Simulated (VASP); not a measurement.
# TiO2 (P4_2/mnm) in VASP: single point with PBE

Aim: the single point of TiO2 with PBE.

Program: VASP 6.6.1. These are calculated values, not measurements. Logs are shortened: lines on timing, memory, paths and dates and some standing lists are left out, and cuts for length are marked.

### Step 1. The cell of the first run

It takes space group P4_2/mnm (No. 136, tetragonal). Conventional cell: a = 4.644 Å, b = 4.644 Å, c = 2.964 Å, α = 90.00°, β = 90.00°, γ = 90.00°. Ti (site symmetry mmm) has 6 O at 1.96 to 2.00 Å within 2.6 Å. Within 2.6 Å of O (site symmetry m2m) lie 3 Ti at 1.96 to 2.00 Å and 1 O at 2.56 Å.

### Step 2. Single point, PBE

Input file INCAR:

```
PREC = Accurate
ENCUT = 600
EDIFF = 1E-6
ISMEAR = 0
SIGMA = 0.01
LREAL = F
LASPH = T
NELM = 120
ALGO = Normal
ISIF = 2
LWAVE = F
LCHARG = F
GGA = PE
NBANDS = 114
GGA_COMPAT = F
```

Input file KPOINTS:

```
regular mesh
0
Gamma
  1 1 1
```

Input file POSCAR:

```
TiO2
1.0
    4.6435389770      4.6435389770      0.0000000000
   -4.6435389770      4.6435389770      0.0000000000
    0.0000000000      0.0000000000      5.9273749110
Ti O
8 16
Direct
    0.0000000000      0.5000000000      0.0000000000
    0.5000000000      0.0000000000      0.0000000000
    0.0000000000      0.0000000000      0.2500000000
    0.5000000000      0.5000000000      0.2500000000
    0.0000000000      0.5000000000      0.5000000000
    0.5000000000      0.0000000000      0.5000000000
    0.0000000000      0.0000000000      0.7500000000
    0.5000000000      0.5000000000      0.7500000000
    0.1948800546      0.5000000000      0.2500000000
    0.6948800546      0.0000000000      0.2500000000
    0.0000000000      0.1948800546      0.0000000000
    0.5000000000      0.6948800546      0.0000000000
    0.0000000000      0.8051199454      0.0000000000
    0.5000000000      0.3051199454      0.0000000000
    0.3051199454      0.0000000000      0.2500000000
    0.8051199454      0.5000000000      0.2500000000
    0.1948800546      0.5000000000      0.7500000000
    0.6948800546      0.0000000000      0.7500000000
    0.0000000000      0.1948800546      0.5000000000
    0.5000000000      0.6948800546      0.5000000000
    0.0000000000      0.8051199454      0.5000000000
    0.5000000000      0.3051199454      0.5000000000
    0.3051199454      0.0000000000      0.7500000000
    0.8051199454      0.5000000000      0.7500000000
```

Potentials or basis: VASP PAW PBE potentials, release 64 (Ti_sv, O).

Run with:

```
cat potpaw_PBE.64/Ti_sv/POTCAR potpaw_PBE.64/O/POTCAR > POTCAR
mpirun -np 1 vasp_gam > vasp.out
```

OUTCAR:

```text
PREC = Accurate
   ENCUT = 600
   EDIFF = 1E-6
   ISMEAR = 0
   LREAL = F
   LASPH = T
   NELM = 120
   ISIF = 2
   GGA = PE

 ion  position               nearest neighbor table
   1  0.000  0.500  0.000-   9 1.96  16 1.96  17 1.96  24 1.96  13 2.00  11 2.00
   2  0.500  0.000  0.000-  10 1.96  15 1.96  18 1.96  23 1.96  14 2.00  12 2.00
   3  0.000  0.000  0.250-  11 1.96  13 1.96  19 1.96  21 1.96  10 2.00  15 2.00
   4  0.500  0.500  0.250-  12 1.96  14 1.96  20 1.96  22 1.96   9 2.00  16 2.00
   5  0.000  0.500  0.500-   9 1.96  16 1.96  17 1.96  24 1.96  21 2.00  19 2.00
   6  0.500  0.000  0.500-  10 1.96  15 1.96  18 1.96  23 1.96  22 2.00  20 2.00
   7  0.000  0.000  0.750-  11 1.96  13 1.96  19 1.96  21 1.96  18 2.00  23 2.00
   8  0.500  0.500  0.750-  12 1.96  14 1.96  20 1.96  22 1.96  17 2.00  24 2.00
   9  0.195  0.500  0.250-   1 1.96   5 1.96   4 2.00
  10  0.695  0.000  0.250-   2 1.96   6 1.96   3 2.00
  11  0.000  0.195  0.000-   3 1.96   7 1.96   1 2.00
  12  0.500  0.695  0.000-   4 1.96   8 1.96   2 2.00
  13  0.000  0.805  0.000-   3 1.96   7 1.96   1 2.00
  14  0.500  0.305  0.000-   4 1.96   8 1.96   2 2.00
[... 8 lines left out ...]
  23  0.305  0.000  0.750-   2 1.96   6 1.96   7 2.00
  24  0.805  0.500  0.750-   1 1.96   5 1.96   8 2.00

  LATTYP: Found a simple tetragonal cell.
 ALAT       =     6.5669557987
 C/A-ratio  =     0.9026061836

  Lattice vectors:

 A1 = (   4.6435389770,   4.6435389770,   0.0000000000)
 A2 = (  -4.6435389770,   4.6435389770,   0.0000000000)
 A3 = (   0.0000000000,   0.0000000000,   5.9273749110)

Analysis of symmetry for initial positions (statically):
=====================================================================
 Subroutine PRICEL returns following result:

  LATTYP: Found a simple tetragonal cell.
 ALAT       =     4.6435389770
 C/A-ratio  =     0.6382389531

  Lattice vectors:

 A1 = (   4.6435389770,   0.0000000000,   0.0000000000)
 A2 = (   0.0000000000,   4.6435389770,   0.0000000000)
 A3 = (   0.0000000000,   0.0000000000,   2.9636874555)

   4 primitive cells build up your supercell.

 Routine SETGRP: Setting up the symmetry group for a
 simple tetragonal supercell.

 Subroutine GETGRP returns: Found 16 space group operations
 (whereof  8 operations were pure point group operations)
 out of a pool of 16 trial point group operations.

The static configuration has the point symmetry D_2h.
 The point group associated with its full space group is D_4h.

Analysis of symmetry for dynamics (positions and initial velocities):
=====================================================================
 Subroutine PRICEL returns following result:

  LATTYP: Found a simple tetragonal cell.
 ALAT       =     4.6435389770
 C/A-ratio  =     0.6382389531

  Lattice vectors:

 A1 = (   4.6435389770,   0.0000000000,   0.0000000000)
 A2 = (   0.0000000000,   4.6435389770,   0.0000000000)
 A3 = (   0.0000000000,   0.0000000000,   2.9636874555)

   4 primitive cells build up your supercell.

 Routine SETGRP: Setting up the symmetry group for a
 simple tetragonal supercell.

 Subroutine GETGRP returns: Found 16 space group operations
 (whereof  8 operations were pure point group operations)
 out of a pool of 16 trial point group operations.

The dynamic configuration has the point symmetry D_2h.
 The point group associated with its full space group is D_4h.

 Subroutine INISYM returns: Found 16 space group operations
 (whereof  8 operations are pure point group operations),
 and found     4 'primitive' translations

----------------------------------------------------------------------------------------

                                     Primitive cell

  volume of cell :      63.9044

  direct lattice vectors                    reciprocal lattice vectors
     4.643538977  0.000000000  0.000000000     0.215352989  0.000000000  0.000000000
     0.000000000  4.643538977  0.000000000     0.000000000  0.215352989  0.000000000
     0.000000000  0.000000000  2.963687456     0.000000000  0.000000000  0.337417496

  length of vectors
     4.643538977  4.643538977  2.963687456     0.215352989  0.215352989  0.337417496

  position of ions in fractional coordinates (direct lattice)
     0.500000000  0.500000000  0.000000000
     0.000000000  0.000000000  0.500000000
     0.694880055  0.694880055  0.500000000
     0.805119945  0.194880055  0.000000000
     0.194880055  0.805119945  0.000000000
     0.305119945  0.305119945  0.500000000

  ion indices of the primitive-cell ions
   primitive index   ion index
                 1           1
                 2           3
                 3           9
                 4          11
                 5          13
                 6          16

----------------------------------------------------------------------------------------

 KPOINTS: regular mesh

Automatic generation of k-mesh.
 Grid dimensions read from file:
 generate k-points for:    1    1    1

 Generating k-lattice:

  Cartesian coordinates                     Fractional coordinates (reciprocal lattice)
     0.107676495  0.107676495  0.000000000     1.000000000  0.000000000  0.000000000
    -0.107676495  0.107676495  0.000000000     0.000000000  1.000000000  0.000000000
     0.000000000  0.000000000  0.168708748     0.000000000  0.000000000  1.000000000

  Length of vectors
     0.152277559  0.152277559  0.168708748

  Shift w.r.t. Gamma in fractional coordinates (k-lattice)
     0.000000000  0.000000000  0.000000000

 Subroutine IBZKPT returns following result:
 ===========================================

 Found      1 irreducible k-points:

 Following reciprocal coordinates:
            Coordinates               Weight
  0.000000  0.000000  0.000000      1.000000
   k-points           NKPTS =      1   k-points in BZ     NKDIM =      1   number of bands    NBANDS=    114
   number of dos      NEDOS =    301   number of ions     NIONS =     24
   total plane-waves  NPLWV = 139968
   dimension x,y,z NGX =    54 NGY =   54 NGZ =   48
   dimension x,y,z NGXF=   108 NGYF=  108 NGZF=   96
   ions per type =               8  16
   NGX,Y,Z   is equivalent  to a cutoff of  13.67, 13.67, 13.46 a.u.
   NGXF,Y,Z  is equivalent  to a cutoff of  27.34, 27.34, 26.93 a.u.
 SYSTEM =  unknown system
   PREC   = accura    normal or accurate (medium, high low for compatibility)
   ISTART =      0    job   : 0-new  1-cont  2-samecut
   ICHARG =      2    charge: 1-file 2-atom 10-const
   ISPIN  =      1    spin polarized calculation?
   LNONCOLLINEAR =      F non collinear calculations
   LSORBIT =      F    spin-orbit coupling
   LASPH  =      T    aspherical Exc in radial PAW
   ENCUT  =  600.0 eV  44.10 Ry    6.64 a.u.  13.12 13.12 11.84*2*pi/ulx,y,z
   NELM   =    120;   NELMIN=  2; NELMDL= -5     # of ELM steps
   EDIFF  = 0.1E-05   stopping-criterion for ELM
   LREAL  =      F    real-space projection
   EDIFFG = 0.1E-04   stopping-criterion for IOM
   NSW    =      0    number of steps for IOM
   IBRION =     -1    ionic relax: 0-MD 1-quasi-New 2-CG
   NFREE  =      0    steps in history (QN), initial steepest desc. (CG)
   ISIF   =      2    stress and relaxation
   ISYM   =      2    0-nonsym 1-usesym 2-fastsym
   POTIM  = 0.5000    time-step for ionic-motion
   TEBEG  =    0.0;   TEEND  =   0.0 temperature during run
   PSTRESS=    0.0 pullay stress
   NELECT =     192.0000    total number of electrons
   NUPDOWN=      -1.0000    fix difference up-down
   EMIN   =  10.00;   EMAX   =-10.00  energy-range for DOS
   EFERMI =   0.00;   METHOD = LEGACY
   ISMEAR =     0;   SIGMA  =   0.01  broadening in eV -4-tet -1-fermi 0-gaus
   EFERMI_NEDOS =   21; number of points for ismear=-14 and -15
   IALGO  =     38    algorithm
   IMIX   =      4    mixing-type and parameters
     AMIX     =   0.40;   BMIX     =  1.00
     AMIX_MAG =   1.60;   BMIX_MAG =  1.00
  volume/ion in A,a.u.               =      10.65        71.87
  Fermi-wavevector in a.u.,A,eV,Ry     =   1.488144  2.812185 30.131101  2.214573
  Thomas-Fermi vector in A             =   2.601216
   LORBIT       =      0    0 simple, 1 ext, 2 COOP (PROOUT), +10 PAW based schemes
   GGA     = PE    functional components
   LHFCALC =     F    Hartree Fock is set to
   AEXX    =    0.0000 exact exchange contribution
   IVDW    =     0    specifies the selected vdW correction
   LEPSILON=     F    determine dielectric tensor
   LRPA    =     F    only Hartree local field effects (RPA)
 non-spin polarized calculation
 Gauss-broadening in eV      SIGMA  =   0.01
  energy-cutoff  :      600.00
  volume of cell :      255.62
 maximum number of plane-waves:      4244
 NGX is ok and might be reduce to    54

 number of electron     191.9999898 magnetization

 Free energy of the ion-electron system (eV)
  ---------------------------------------------------
  ext. energy  EPLUGINS =         0.00000000
  ---------------------------------------------------
  free energy    TOTEN  =      -209.98828010 eV

  energy without entropy =     -209.98828010  energy(sigma->0) =     -209.98828010

 E-fermi :   4.7927     XC(G=0): -11.2700

 val. band max:        4.7066892932   @ k =   0.0000   0.0000   0.0000
 cond. band min:       6.3203071639   @ k =   0.0000   0.0000   0.0000
 fundamental gap:      1.6136178707
 Fermi energy:         4.7927093335

 k-point     1 :       0.0000    0.0000    0.0000
  band No.  band energies     occupation
      1     -52.5612      2.00000
      2     -52.5538      2.00000
      3     -52.5538      2.00000
      4     -52.5467      2.00000
      5     -52.5155      2.00000
      6     -52.5155      2.00000
[... 100 lines left out ...]
    107       7.0096      0.00000
    108       7.3620      0.00000
 [bands above 108 left out]

------------------------ aborting loop because EDIFF is reached ----------------------------------------

  FORCE on cell =-STRESS in cart. coord.  units (eV):
  Direction    XX          YY          ZZ          XY          YZ          ZX
  --------------------------------------------------------------------------------------
  -------------------------------------------------------------------------------------
  Total        9.7298739      9.7298739      0.4777628     -0.0000000      0.0000000      0.0000000
  in kB       60.9855875     60.9855875      2.9945553     -0.0000000      0.0000000      0.0000000
  external PRESSURE =      41.6552435 kB  Pullay stress =       0.0000000 kB

 VOLUME and BASIS-vectors are now :
 -----------------------------------------------------------------------------
  energy-cutoff  :      600.00
  volume of cell :      255.62
      direct lattice vectors                 reciprocal lattice vectors
     4.643538977  4.643538977  0.000000000     0.107676495  0.107676495  0.000000000
    -4.643538977  4.643538977  0.000000000    -0.107676495  0.107676495  0.000000000
     0.000000000  0.000000000  5.927374911     0.000000000  0.000000000  0.168708748

 POSITION                                       TOTAL-FORCE (eV/Angst)
 -----------------------------------------------------------------------------------
     -2.32177      2.32177      0.00000         0.000000      0.000000      0.000000
      2.32177      2.32177      0.00000         0.000000      0.000000      0.000000
      0.00000      0.00000      1.48184         0.000000      0.000000      0.000000
      0.00000      4.64354      1.48184         0.000000      0.000000      0.000000
     -2.32177      2.32177      2.96369         0.000000      0.000000      0.000000
      2.32177      2.32177      2.96369         0.000000      0.000000      0.000000
[... 16 lines left out ...]
      1.41684      1.41684      4.44553        -0.242601     -0.242601     -0.000000
      1.41684      6.06038      4.44553        -0.242601     -0.242601      0.000000
 -----------------------------------------------------------------------------------
    total drift:                                0.000000      0.000000      0.000000

  FREE ENERGIE OF THE ION-ELECTRON SYSTEM (eV)
  ---------------------------------------------------
  free  energy   TOTEN  =      -209.9882800958 eV

  energy  without entropy=     -209.9882800958  energy(sigma->0) =     -209.98828010
```

Wall time 1.9 min (1 thread of Intel Xeon 8481C, shared host); peak memory 0.35 GiB.

Results:

```yaml
Free_energy: -209.9883 eV
Pressure: 4.2 GPa
Largest_force: 0.343 eV/Å
```

Forces in eV/Å, atoms in the order of the input:
```
Ti   0.000  0.000  0.000
Ti   0.000  0.000  0.000
Ti   0.000  0.000  0.000
Ti   0.000  0.000  0.000
Ti   0.000  0.000  0.000
Ti   0.000  0.000  0.000
Ti   0.000  0.000  0.000
Ti   0.000  0.000  0.000
O    0.243  0.243  0.000
O    0.243  0.243  0.000
O   -0.243  0.243  0.000
O   -0.243  0.243  0.000
O    0.243 -0.243  0.000
O    0.243 -0.243  0.000
O   -0.243 -0.243  0.000
O   -0.243 -0.243  0.000
O    0.243  0.243  0.000
O    0.243  0.243  0.000
O   -0.243  0.243  0.000
O   -0.243  0.243  0.000
O    0.243 -0.243  0.000
O    0.243 -0.243  0.000
O   -0.243 -0.243  0.000
O   -0.243 -0.243  0.000
```

Stress tensor (GPa, compression positive):
```
6.10 0.00 0.00
0.00 6.10 0.00
0.00 0.00 0.30
```

Caveat: the k points lie up to 1.06 Å⁻¹ apart, too coarse for converged energies, forces and pressures.
